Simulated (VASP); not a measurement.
# Zr2SiO4 in VASP: notebook

Runs on Zr2SiO4. Level: PBE+D3(BJ). Tasks: single point.

All numbers are computed with VASP 6.6.1; they aren't measurements. Logs are shortened: lines on timing, memory, paths and dates and some standing lists are left out, and cuts for length are marked.

### 1 The cell of the first run

The cell holds a slab with vacuum, 7 atoms: a = 3.597 Å, b = 3.597 Å, c = 21.373 Å, α = 90.00°, β = 90.00°, γ = 120.00°.

### 2 Single point, PBE+D3(BJ), collinear spin

INCAR reads:

```
SYSTEM = Zr2SiO4
PREC     = Accurate       ! precision mode
ENCUT    = 520            ! plane-wave cutoff, eV
EDIFF    = 1E-6           ! SCF threshold, eV
ISMEAR   = 0              ! smearing method
SIGMA    = 0.05           ! smearing width, eV
LREAL    = .False.        ! projectors in reciprocal space
LASPH    = .True.         ! aspherical terms in the spheres
NELM     = 200            ! most SCF steps
ALGO     = Normal         ! electronic algorithm
ISIF     = 2              ! what is computed and relaxed
LWAVE    = .False.        ! write WAVECAR
LCHARG   = .True.         ! write CHGCAR
ISPIN    = 2              ! spin polarisation
MAGMOM   = 0 0 0 0 0 0 2  ! initial moments
LORBIT   = 11             ! projections on sites
LMAXMIX  = 4              ! l up to which the mixer works
LDIPOL   = .True.       
IDIPOL   = 3            
DIPOL    = 0.5 0.5 0.323
GGA      = PE             ! functional
IVDW     = 12             ! dispersion correction
LVHAR    = .True.       
LVACPOTAV= .True.       
NBANDS   = 39             ! bands
GGA_COMPAT= .False.      
NELMDL   = -8           
KPAR     = 4
```

KPOINTS reads:

```
Automatic mesh
0
Gamma
  9 9 1
  0 0 0
```

POSCAR reads:

```
Zr2SiO4
1.0
    3.5974414580      0.0000000000      0.0000000000
   -1.7987207290      3.1154756913      0.0000000000
    0.0000000000      0.0000000000     21.3728427344
O Zr Si
4 2 1
Direct
    0.0000000000      0.0000000000      0.1871533913
    0.3333333333      0.6666666667      0.2558690668
    0.6666666667      0.3333333333      0.3197992968
    0.0000000000      0.0000000000      0.3917514782
    0.6666666667      0.3333333333      0.2215112290
    0.3333333333      0.6666666667      0.3546358399
    0.1666666667      0.6666666667      0.5321165217
```

Potentials or basis: VASP PAW PBE potentials, release 64 (O, Zr_sv, Si).

On the command line:

```
$ cat potpaw_PBE.64/O/POTCAR potpaw_PBE.64/Zr_sv/POTCAR potpaw_PBE.64/Si/POTCAR > POTCAR
$ mpirun -np 4 vasp_std > vasp.out
```

OUTCAR:

```text
SYSTEM = Zr2SiO4
   PREC = Accurate
   ENCUT = 520
   EDIFF = 1E-6
   ISMEAR = 0
   LREAL = .False.
   LASPH = .True.
   NELM = 200
   ISIF = 2
   ISPIN = 2
   LORBIT = 11
   GGA = PE
   IVDW = 12
   NELMDL = -8
 IVDW          = 12

 ion  position               nearest neighbor table
   1  0.000  0.000  0.187-   5 2.20   5 2.20   5 2.20
   2  0.333  0.667  0.256-   6 2.11   5 2.20   5 2.20   5 2.20
   3  0.667  0.333  0.320-   5 2.10   6 2.21   6 2.21   6 2.21
   4  0.000  0.000  0.392-   6 2.22   6 2.22   6 2.22
   5  0.667  0.333  0.222-   3 2.10   1 2.20   1 2.20   1 2.20   2 2.20   2 2.20   2 2.20   6 3.52
                             6 3.52   6 3.52
   6  0.333  0.667  0.355-   2 2.11   3 2.21   3 2.21   3 2.21   4 2.22   4 2.22   4 2.22   5 3.52
                             5 3.52   5 3.52
   7  0.167  0.667  0.532-

  LATTYP: Found a hexagonal cell.
 ALAT       =     3.5974414580
 C/A-ratio  =     5.9411231521

  Lattice vectors:

 A1 = (   3.5974414580,   0.0000000000,   0.0000000000)
 A2 = (  -1.7987207290,   3.1154756913,   0.0000000000)
 A3 = (   0.0000000000,   0.0000000000,  21.3728427344)

Analysis of symmetry for initial positions (statically):
=====================================================================
 Subroutine PRICEL returns:
 Original cell was already a primitive cell.

 Routine SETGRP: Setting up the symmetry group for a
 hexagonal supercell.

 Subroutine GETGRP returns: Found  1 space group operations
 (whereof  1 operations were pure point group operations)
 out of a pool of 24 trial point group operations.

The static configuration has the point symmetry C_1 .

Analysis of symmetry for dynamics (positions and initial velocities):
=====================================================================
 Subroutine PRICEL returns:
 Original cell was already a primitive cell.

 Routine SETGRP: Setting up the symmetry group for a
 hexagonal supercell.

 Subroutine GETGRP returns: Found  1 space group operations
 (whereof  1 operations were pure point group operations)
 out of a pool of 24 trial point group operations.

The dynamic configuration has the point symmetry C_1 .

Analysis of structural, dynamic, and magnetic symmetry:
=====================================================================
 Subroutine PRICEL returns:
 Original cell was already a primitive cell.

 Routine SETGRP: Setting up the symmetry group for a
 hexagonal supercell.

 Subroutine GETGRP returns: Found  1 space group operations
 (whereof  1 operations were pure point group operations)
 out of a pool of 24 trial point group operations.

The overall configuration has the point symmetry C_1 .

 Subroutine INISYM returns: Found  1 space group operations
 (whereof  1 operations are pure point group operations),
 and found     1 'primitive' translations

----------------------------------------------------------------------------------------

                                     Primitive cell

  volume of cell :     239.5413

  direct lattice vectors                    reciprocal lattice vectors
     3.597441458  0.000000000  0.000000000     0.277975337  0.160489135  0.000000000
    -1.798720729  3.115475691  0.000000000     0.000000000  0.320978271  0.000000000
     0.000000000  0.000000000 21.372842734     0.000000000  0.000000000  0.046788348

  length of vectors
     3.597441458  3.597441458 21.372842734     0.320978271  0.320978271  0.046788348

  position of ions in fractional coordinates (direct lattice)
     0.000000000  0.000000000  0.187153391
     0.333333333  0.666666667  0.255869067
     0.666666667  0.333333333  0.319799297
     0.000000000  0.000000000  0.391751478
     0.666666667  0.333333333  0.221511229
     0.333333333  0.666666667  0.354635840
     0.166666667  0.666666667  0.532116522

  ion indices of the primitive-cell ions
   primitive index   ion index
                 1           1
                 2           2
                 3           3
                 4           4
                 5           5
                 6           6
                 7           7

[... 58 lines left out ...]
   ions per type =               4   2   1
   NGX,Y,Z   is equivalent  to a cutoff of  12.94, 12.94, 12.45 a.u.
   NGXF,Y,Z  is equivalent  to a cutoff of  25.88, 25.88, 24.89 a.u.
 SYSTEM =  Zr2SiO4
   PREC   = accura    normal or accurate (medium, high low for compatibility)
   ISTART =      0    job   : 0-new  1-cont  2-samecut
   ICHARG =      2    charge: 1-file 2-atom 10-const
   ISPIN  =      2    spin polarized calculation?
   LNONCOLLINEAR =      F non collinear calculations
   LSORBIT =      F    spin-orbit coupling
   LASPH  =      T    aspherical Exc in radial PAW
   ENCUT  =  520.0 eV  38.22 Ry    6.18 a.u.   6.69  6.69 39.74*2*pi/ulx,y,z
   NELM   =    200;   NELMIN=  2; NELMDL= -8     # of ELM steps
   EDIFF  = 0.1E-05   stopping-criterion for ELM
   LREAL  =      F    real-space projection
   EDIFFG = 0.1E-04   stopping-criterion for IOM
   NSW    =      0    number of steps for IOM
   IBRION =     -1    ionic relax: 0-MD 1-quasi-New 2-CG
   NFREE  =      0    steps in history (QN), initial steepest desc. (CG)
   ISIF   =      2    stress and relaxation
   ISYM   =      2    0-nonsym 1-usesym 2-fastsym
   POTIM  = 0.5000    time-step for ionic-motion
   TEBEG  =    0.0;   TEEND  =   0.0 temperature during run
   PSTRESS=    0.0 pullay stress
   NELECT =      52.0000    total number of electrons
   NUPDOWN=      -1.0000    fix difference up-down
   EMIN   =  10.00;   EMAX   =-10.00  energy-range for DOS
   EFERMI =   0.00;   METHOD = LEGACY
   ISMEAR =     0;   SIGMA  =   0.05  broadening in eV -4-tet -1-fermi 0-gaus
   EFERMI_NEDOS =   21; number of points for ismear=-14 and -15
   IALGO  =     38    algorithm
   IMIX   =      4    mixing-type and parameters
     AMIX     =   0.40;   BMIX     =  1.00
     AMIX_MAG =   1.60;   BMIX_MAG =  1.00
  volume/ion in A,a.u.               =      34.22       230.93
  Fermi-wavevector in a.u.,A,eV,Ry     =   0.983896  1.859294 13.171135  0.968051
  Thomas-Fermi vector in A             =   2.115088
   LORBIT       =     11    0 simple, 1 ext, 2 COOP (PROOUT), +10 PAW based schemes
   GGA     = PE    functional components
   LHFCALC =     F    Hartree Fock is set to
   AEXX    =    0.0000 exact exchange contribution
   IVDW    =    12    specifies the selected vdW correction
   LEPSILON=     F    determine dielectric tensor
   LRPA    =     F    only Hartree local field effects (RPA)
 spin polarized calculation
 Gauss-broadening in eV      SIGMA  =   0.05
  energy-cutoff  :      520.00
  volume of cell :      239.54
 maximum number of plane-waves:      6511
   NGX = 13   NGY = 13   NGZ = 79

 dipolmoment           0.000000      0.000000     -0.001710 electrons x Angstroem

 number of electron      51.9999998 magnetization      -0.0142874

 number of electron      51.9999998 magnetization       0.0407899

 dipolmoment           0.000000      0.000000      0.037090 electrons x Angstroem

 Free energy of the ion-electron system (eV)
  ---------------------------------------------------
  ext. energy  EPLUGINS =         0.00000000
  ---------------------------------------------------
  free energy    TOTEN  =       -58.61776074 eV

  energy without entropy =      -58.61607653  energy(sigma->0) =      -58.61691864

 E-fermi :   0.3769     XC(G=0):  -5.1513

 val. band max:        0.3698556701   @ k =   0.3333  -0.1111   0.0000
 cond. band min:       0.3987059278   @ k =   0.2222   0.1111   0.0000
 fundamental gap:      0.0288502578
 Fermi energy:         0.3769355148

 spin component 1

 k-point     1 :       0.0000    0.0000    0.0000
  band No.  band energies     occupation
      1     -49.9347      1.00000
      2     -49.8905      1.00000
      3     -28.3784      1.00000
      4     -27.9284      1.00000
      5     -27.7623      1.00000
      6     -27.7612      1.00000
[... 973 lines left out ...]
     37       5.4980      0.00000
     38       6.0504      0.00000

 [... further k-points ...]

 spin component 2

 k-point     1 :       0.0000    0.0000    0.0000
  band No.  band energies     occupation
      1     -49.9342      1.00000
      2     -49.8904      1.00000
      3     -28.3780      1.00000
      4     -27.9279      1.00000
      5     -27.7618      1.00000
      6     -27.7608      1.00000
[... 973 lines left out ...]
     37       5.4994      0.00000
     38       6.0594      0.00000

 [... further k-points ...]

 [bands above 38 left out]

------------------------ aborting loop because EDIFF is reached ----------------------------------------

 Edisp (eV)   -1.39057

 E8    (eV) :    -0.6089

  FORCE on cell =-STRESS in cart. coord.  units (eV):
  Direction    XX          YY          ZZ          XY          YZ          ZX
  --------------------------------------------------------------------------------------
  -------------------------------------------------------------------------------------
  Total      -9.11102    -9.07544     0.20639     0.00803     0.07936    -0.14409
  in kB     -60.93929   -60.70129     1.38046     0.05374     0.53081    -0.96378
  external pressure =      -40.09 kB  Pullay stress =        0.00 kB

 VOLUME and BASIS-vectors are now :
 -----------------------------------------------------------------------------
  energy-cutoff  :      520.00
  volume of cell :      239.54
      direct lattice vectors                 reciprocal lattice vectors
     3.597441458  0.000000000  0.000000000     0.277975337  0.160489135  0.000000000
    -1.798720729  3.115475691  0.000000000     0.000000000  0.320978271  0.000000000
     0.000000000  0.000000000 21.372842734     0.000000000  0.000000000  0.046788348

 POSITION                                       TOTAL-FORCE (eV/Angst)
 -----------------------------------------------------------------------------------
      0.00000      0.00000      4.00000        -0.000392      0.000129     -0.592838
     -0.00000      2.07698      5.46865        -0.001279     -0.000540      0.236583
      1.79872      1.03849      6.83502         0.001034     -0.007038      0.032392
      0.00000      0.00000      8.37284         0.009242     -0.025070     -0.038237
      1.79872      1.03849      4.73432         0.000205     -0.000412      0.266617
     -0.00000      2.07698      7.57958         0.031888      0.008599      0.221231
     -0.59957      2.07698     11.37284        -0.040699      0.024333     -0.125748
 -----------------------------------------------------------------------------------
    total drift:                                0.000002     -0.000014      0.000339

  FREE ENERGIE OF THE ION-ELECTRON SYSTEM (eV)
  ---------------------------------------------------
  free  energy   TOTEN  =       -60.0083258783 eV

  energy  without entropy=      -60.0066416763  energy(sigma->0) =      -60.00748378

 vacuum level on the upper side and lower side of the slab         5.058         4.460

 total charge

# of ion       s       p       d       tot
------------------------------------------
    1        1.560   3.459   0.000   5.019
    2        1.567   3.548   0.000   5.115
    3        1.567   3.546   0.000   5.113
    4        1.563   3.437   0.000   5.000
    5        2.169   6.038   1.324   9.531
    6        2.167   6.036   1.306   9.509
    7        0.948   0.495   0.000   1.443
--------------------------------------------------
tot         11.541  26.559   2.630  40.729

 magnetization (x)

# of ion       s       p       d       tot
------------------------------------------
    1       -0.000   0.000   0.000   0.000
    2        0.000   0.000   0.000   0.000
    3       -0.000   0.000   0.000   0.000
    4        0.000   0.001   0.000   0.002
    5        0.000   0.000   0.000   0.000
    6        0.000   0.000   0.001   0.001
    7        0.000   0.010   0.000   0.011
--------------------------------------------------
tot          0.001   0.012   0.001   0.013
```

Wall time 34 min (4 MPI ranks of Oxide Virtual Turin-like, shared host); peak memory 0.82 GiB.

What came out:

```yaml
Free_energy: -60.0083 eV
Largest_force: 0.593 eV/Å
Net_moment: 0.04 μB per cell
Valence_electrons_inside_the_program's_atomic_spheres: O 5.02, 5.12, 5.11, 5.00; Zr 9.53, 9.51; Si 1.44
Dispersion_energy_per_atom: -0.199 eV
```

Forces in eV/Å, atoms in the order of the input:
```
O    0.000  0.000 -0.593
O   -0.001 -0.001  0.237
O    0.001 -0.007  0.032
O    0.009 -0.025 -0.038
Zr   0.000  0.000  0.267
Zr   0.032  0.009  0.221
Si  -0.041  0.024 -0.126
```

### 3 Single point, PBE+D3(BJ), collinear spin

INCAR reads:

```
SYSTEM = Zr2SiO4
  ALGO = Normal
  DIPOL = 0.5 0.5 0.323
  EDIFF = 1E-6
  ENCUT = 520
  GGA = PE
  GGA_COMPAT = .FALSE.
  IDIPOL = 3
  ISIF = 2
  ISMEAR = 0
  ISPIN = 2
  IVDW = 12
  KPAR = 4
  LASPH = .TRUE.
  LCHARG = .FALSE.
  LDIPOL = .TRUE.
  LMAXMIX = 4
  LORBIT = 11
  LREAL = .FALSE.
  LWAVE = .FALSE.
  MAGMOM = 0 0 0 0 0 0 2
  NBANDS = 39
  NELM = 200
  NELMDL = -8
  PREC = Accurate
  SIGMA = 0.05
```

KPOINTS reads:

```
k-points
0
G
  9 9 1
  0 0 0
```

POSCAR, as its differences from that of step 2:

```diff
@@ -14,2 +14,2 @@
     0.3333333333      0.6666666667      0.3546358399
-    0.1666666667      0.6666666667      0.5321165217
+    0.0000000000      0.3333333333      0.5321165217
```

Potentials or basis: VASP PAW PBE potentials, release 64 (O, Zr_sv, Si).

On the command line:

```
$ cat potpaw_PBE.64/O/POTCAR potpaw_PBE.64/Zr_sv/POTCAR potpaw_PBE.64/Si/POTCAR > POTCAR
$ mpirun -np 4 vasp_std > vasp.out
```

OUTCAR:

```text
SYSTEM = Zr2SiO4
   EDIFF = 1E-6
   ENCUT = 520
   GGA = PE
   ISIF = 2
   ISMEAR = 0
   ISPIN = 2
   IVDW = 12
   LASPH = .TRUE.
   LORBIT = 11
   LREAL = .FALSE.
   NELM = 200
   NELMDL = -8
   PREC = Accurate
 IVDW          = 12

 ion  position               nearest neighbor table
   1  0.000  0.000  0.187-   5 2.20   5 2.20   5 2.20
   2  0.333  0.667  0.256-   6 2.11   5 2.20   5 2.20   5 2.20
   3  0.667  0.333  0.320-   5 2.10   6 2.21   6 2.21   6 2.21
   4  0.000  0.000  0.392-   6 2.22   6 2.22   6 2.22
   5  0.667  0.333  0.222-   3 2.10   1 2.20   1 2.20   1 2.20   2 2.20   2 2.20   2 2.20   6 3.52
                             6 3.52   6 3.52
   6  0.333  0.667  0.355-   2 2.11   3 2.21   3 2.21   3 2.21   4 2.22   4 2.22   4 2.22   5 3.52
                             5 3.52   5 3.52
   7  0.000  0.333  0.532-

  LATTYP: Found a hexagonal cell.
 ALAT       =     3.5974414580
[... 2228 lines left out ...]
      1.79872      1.03849      4.73432        -0.000858      0.000455      0.263233
     -0.00000      2.07698      7.57958         0.036301      0.013514      0.280960
     -0.59957      1.03849     11.37284         0.038385     -0.064479     -0.179437
 -----------------------------------------------------------------------------------
    total drift:                               -0.000042      0.000023      0.000272

  FREE ENERGIE OF THE ION-ELECTRON SYSTEM (eV)
  ---------------------------------------------------
  free  energy   TOTEN  =       -60.0336089260 eV

  energy  without entropy=      -60.0316355714  energy(sigma->0) =      -60.03262225

 vacuum level on the upper side and lower side of the slab         4.969         4.454

 total charge

# of ion       s       p       d       tot
------------------------------------------
    1        1.560   3.459   0.000   5.019
    2        1.567   3.548   0.000   5.115
    3        1.567   3.546   0.000   5.113
    4        1.563   3.437   0.000   5.000
    5        2.169   6.038   1.324   9.531
    6        2.166   6.035   1.305   9.507
    7        0.951   0.493   0.000   1.444
--------------------------------------------------
tot         11.543  26.557   2.629  40.729

 magnetization (x)

# of ion       s       p       d       tot
------------------------------------------
    1       -0.000  -0.000   0.000  -0.000
    2        0.000   0.000   0.000   0.000
    3       -0.000   0.000   0.000   0.000
    4        0.000   0.000   0.000   0.000
    5       -0.000   0.000   0.000   0.000
    6        0.000   0.000   0.000   0.000
    7        0.000   0.001   0.000   0.001
--------------------------------------------------
tot          0.000   0.001   0.000   0.001
```

Run time: 32 min. Hardware: 4 MPI ranks of Oxide Virtual Turin-like, shared host; peak memory 0.84 GiB.

Results:

```yaml
Free_energy: -60.0336 eV
Largest_force: 0.593 eV/Å
Band_gap_on_the_k_mesh: zero (filled and empty bands overlap)
Net_moment: 0.01 μB per cell
Valence_electrons_inside_the_program's_atomic_spheres: O 5.02, 5.12, 5.11, 5.00; Zr 9.53, 9.51; Si 1.44
Dispersion_energy_per_atom: -0.199 eV
```

Forces in eV/Å, atoms in the order of the input:
```
O    0.000 -0.001 -0.593
O   -0.002 -0.001  0.245
O   -0.017  0.009  0.031
O   -0.055  0.043 -0.049
Zr  -0.001  0.000  0.263
Zr   0.036  0.014  0.281
Si   0.038 -0.064 -0.179
```

The gap in the log of VASP goes by the Fermi energy; the results here count the filled bands.